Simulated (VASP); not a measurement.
# Sr (Fm-3m) in VASP: a series of runs, part 2 of 2

VASP 6.6.1. Earlier steps stand in the parts before.

## (3) Relaxation of cell and atoms, PBEsol, target pressure 0.28 GPa, at which the enthalpy is minimised

Contents of INCAR:

```
PREC     = Accurate       # precision mode
ENCUT    = 600            # plane-wave cutoff, eV
EDIFF    = 1E-7           # SCF threshold, eV
ISMEAR   = -1             # smearing method
SIGMA    = 0.05           # smearing width, eV
LREAL    = F              # projectors in reciprocal space
LASPH    = T              # aspherical terms in the spheres
NELM     = 100            # most SCF steps
ALGO     = Normal         # electronic algorithm
ISIF     = 3              # what is computed and relaxed
LWAVE    = F              # write WAVECAR
LCHARG   = F              # write CHGCAR
GGA      = PS             # functional
IBRION   = 2              # ionic algorithm
NSW      = 60             # ionic steps
EDIFFG   = -0.005         # ionic threshold
PSTRESS  = 2.8000000000000003
```

Contents of KPOINTS:

```
regular mesh
0
Gamma
  11 11 11
```

Contents of POSCAR:

```
Sr
1.0
    0.0000000000      2.9389979303      2.9389979303
    2.9389979303      0.0000000000      2.9389979303
    2.9389979303      2.9389979303      0.0000000000
Sr
1
Direct
    0.0000000000      0.0000000000      0.0000000000
```

Potentials or basis: VASP PAW PBE potentials, release 64 (Sr_sv).

On the command line:

```
$ cat potpaw_PBE.64/Sr_sv/POTCAR > POTCAR
$ mpirun -np 1 vasp_std > vasp.out
```

OUTCAR:

```text
PREC = Accurate
   ENCUT = 600
   EDIFF = 1E-7
   ISMEAR = -1
   LREAL = F
   LASPH = T
   NELM = 100
   ISIF = 3
   GGA = PS
   IBRION = 2
   NSW = 60
   EDIFFG = -0.005
   PSTRESS = 2.8000000000000003

 ion  position               nearest neighbor table
   1  0.000  0.000  0.000-

  LATTYP: Found a face centered cubic cell.
 ALAT       =     5.8779958606

  Lattice vectors:

 A1 = (   0.0000000000,   2.9389979303,   2.9389979303)
 A2 = (   2.9389979303,   0.0000000000,   2.9389979303)
 A3 = (   2.9389979303,   2.9389979303,   0.0000000000)

Analysis of symmetry for initial positions (statically):
=====================================================================
 Subroutine PRICEL returns:
 Original cell was already a primitive cell.

 Routine SETGRP: Setting up the symmetry group for a
 face centered cubic supercell.

 Subroutine GETGRP returns: Found 48 space group operations
 (whereof 48 operations were pure point group operations)
 out of a pool of 48 trial point group operations.

The static configuration has the point symmetry O_h .

Analysis of symmetry for dynamics (positions and initial velocities):
=====================================================================
 Subroutine PRICEL returns:
 Original cell was already a primitive cell.

 Routine SETGRP: Setting up the symmetry group for a
 face centered cubic supercell.

 Subroutine GETGRP returns: Found 48 space group operations
 (whereof 48 operations were pure point group operations)
 out of a pool of 48 trial point group operations.

The dynamic configuration has the point symmetry O_h .

 Subroutine INISYM returns: Found 48 space group operations
 (whereof 48 operations are pure point group operations),
 and found     1 'primitive' translations

----------------------------------------------------------------------------------------

                                     Primitive cell
[... 164 lines left out ...]

  FREE ENERGIE OF THE ION-ELECTRON SYSTEM (eV)
  ---------------------------------------------------
  free  energy   TOTEN  =        -1.8447165090 eV

  energy  without entropy=       -1.8365872447  energy(sigma->0) =       -1.84065188

  enthalpy is  TOTEN    =        -1.7559855275 eV   P V=        0.0887309815

--------------------------------------- Ionic step        2  -------------------------------------------

 number of electron      10.0000000 magnetization

 Free energy of the ion-electron system (eV)
  ---------------------------------------------------
  ext. energy  EPLUGINS =         0.00000000
  ---------------------------------------------------
  free energy    TOTEN  =        -1.84479357 eV

  energy without entropy =       -1.83663774  energy(sigma->0) =       -1.84071565

 E-fermi :   1.7878     XC(G=0):  -7.6807

 val. band max:        1.7805267134   @ k =  -0.2727   0.4545   0.1818
 cond. band min:       1.8551740187   @ k =  -0.3636   0.2727   0.0909
 fundamental gap:      0.0746473053
 Fermi energy:         1.7877770075

 k-point     1 :       0.0000    0.0000    0.0000
  band No.  band energies     occupation
      1     -34.6170      2.00000
      2     -16.5018      2.00000
      3     -16.5018      2.00000
      4     -16.5018      2.00000
      5      -2.0098      2.00000
      6       4.1837      0.00000
      7       4.1837      0.00000
      8       4.1837      0.00000
      9       5.7899      0.00000
[... 265 lines left out ...]
 k-point    24 :      -0.1818    0.1818    0.0000
  band No.  band energies     occupation
      1     -34.6034      2.00000
      2     -16.6476      2.00000
      3     -16.5627      2.00000
      4     -16.5197      2.00000
      5      -0.6067      2.00000
      6       2.9444      0.00000
      7       3.8000      0.00000
      8       4.8303      0.00000
      9       4.9475      0.00000

 [... further k-points ...]

------------------------ aborting loop because EDIFF is reached ----------------------------------------

  FORCE on cell =-STRESS in cart. coord.  units (eV):
  Direction    XX          YY          ZZ          XY          YZ          ZX
  --------------------------------------------------------------------------------------
  -------------------------------------------------------------------------------------
  Total        0.0909752      0.0909752      0.0909752      0.0000000      0.0000000      0.0000000
  in kB        2.8684286      2.8684286      2.8684286      0.0000000      0.0000000      0.0000000
  external PRESSURE =       0.0684286 kB  Pullay stress =       2.8000000 kB

 VOLUME and BASIS-vectors are now :
 -----------------------------------------------------------------------------
  energy-cutoff  :      600.00
  volume of cell :       50.81
      direct lattice vectors                 reciprocal lattice vectors
     0.000000000  2.939813637  2.939813637    -0.170078808  0.170078808  0.170078808
     2.939813637 -0.000000000  2.939813637     0.170078808 -0.170078808  0.170078808
     2.939813637  2.939813637 -0.000000000     0.170078808  0.170078808 -0.170078808

 POSITION                                       TOTAL-FORCE (eV/Angst)
 -----------------------------------------------------------------------------------
      2.93981      2.93981     -0.00000        -0.000000     -0.000000     -0.000000
 -----------------------------------------------------------------------------------
    total drift:                                0.000000      0.000000     -0.000000

  FREE ENERGIE OF THE ION-ELECTRON SYSTEM (eV)
  ---------------------------------------------------
  free  energy   TOTEN  =        -1.8447935664 eV

  energy  without entropy=       -1.8366377356  energy(sigma->0) =       -1.84071565

  enthalpy is  TOTEN    =        -1.7559886837 eV   P V=        0.0888048827

 reached required accuracy - stopping structural energy minimisation
```

CONTCAR:

```text
Sr
   1.00000000000000
     0.0000000000000000    2.9398136368772914    2.9398136368772914
     2.9398136368772914   -0.0000000000000000    2.9398136368772914
     2.9398136368772914    2.9398136368772914   -0.0000000000000000
  Sr
     1
Direct
     0.0000000000000000    0.0000000000000000    1.0000000000000000

  0.00000000E+00  0.00000000E+00  0.00000000E+00
```

Wall time 54 s (1 thread of Oxide Virtual Turin-like, shared host); peak memory 0.19 GiB.

What came out:

```
Free energy                                                : -1.8448 eV
Relaxed volume                                             : 50.81 Å³/atom
Relaxed cell                                               : a = 4.158 Å, b = 4.158 Å, c = 4.158 Å, α = 60.00°, β = 60.00°, γ = 60.00°
Space group after relaxing (to 0.1 Å)                      : Fm-3m (No. 225)
Energy change on relaxing (the run minimises the enthalpy) : -0.1 meV/atom
Ionic steps                                                : 2
Pressure after relaxing                                    : 0.3 GPa
```

Final structure:
```
Sr
1.0
     0.00000    2.93981    2.93981
     2.93981    0.00000    2.93981
     2.93981    2.93981    0.00000
Sr
1
Direct
  0.00000 0.00000 0.00000
```

Levels at points of the mesh, in eV from the Fermi level:
```csv
k point,band 1,band 2,band 3,band 4,band 5,band 6,band 7,band 8,band 9
"(0.00, 0.00, 0.00)",-36.40,-18.29,-18.29,-18.29,-3.80,2.40,2.40,2.40,4.00
```

Caveat: the cell is relaxed towards a set pressure, so the run minimises the enthalpy, not the energy; the PAW data sets were made with another functional, which shifts forces and pressure a little.

## (4) Relaxation of cell and atoms, PBEsol, target pressure 0.28 GPa, at which the enthalpy is minimised

Contents of INCAR:

```
SYSTEM = Sr
PREC = Accurate
ENCUT = 600
EDIFF = 1E-6
ISMEAR = -1
SIGMA = 0.05
LREAL = .False.
LASPH = .True.
NELM = 100
ALGO = Normal
ISIF = 3
LWAVE = .False.
LCHARG = .False.
GGA = PS
IBRION = 2
NSW = 32
EDIFFG = -0.005
PSTRESS = 2.8000000000000003
```

Contents of KPOINTS:

```
Automatic mesh
0
Gamma
  11 11 11
  0 0 0
```

POSCAR is that of step 3.

On the command line:

```
$ cat potpaw_PBE.64/Sr_sv/POTCAR > POTCAR
$ mpirun -np 1 vasp_std > vasp.out
```

It took 1.9 min on 1 thread of Oxide Virtual Turin-like, shared host; peak memory 0.18 GiB.

The run converged. Its results:

* Free energy: -1.8449 eV
* Relaxed volume: 50.88 Å³/atom
* Relaxed cell: a = 4.159 Å, b = 4.159 Å, c = 4.159 Å, α = 60.00°, β = 60.00°, γ = 60.00°
* Space group after relaxing (to 0.1 Å): Fm-3m (No. 225)
* Energy change on relaxing (the run minimises the enthalpy): -0.2 meV/atom
* Ionic steps: 4
* Pressure after relaxing: 0.3 GPa

The path:
```tsv
step	energy change (eV)	largest force (eV/Å)	pressure (GPa)	volume (Å³)
1	0.0000	0.0000	0.30	50.77
2	-0.0001	0.0000	0.32	50.81
3	-0.0003	0.0000	0.25	50.94
4	-0.0002	0.0000	0.27	50.88
```

Final structure:
```
Sr
1.0
     0.00000    2.94105    2.94105
     2.94105    0.00000    2.94105
     2.94105    2.94105    0.00000
Sr
1
Direct
  0.00000 0.00000 0.00000
```

Levels at points of the mesh, in eV from the Fermi level:
```tsv
k point	band 1	band 2	band 3	band 4	band 5	band 6	band 7	band 8	band 9
(0.00, 0.00, 0.00)	-36.41	-18.29	-18.29	-18.29	-3.80	2.39	2.39	2.39	4.00
```

Caveat: the cell is relaxed towards a set pressure, so the run minimises the enthalpy, not the energy; the PAW data sets were made with another functional, which shifts forces and pressure a little.
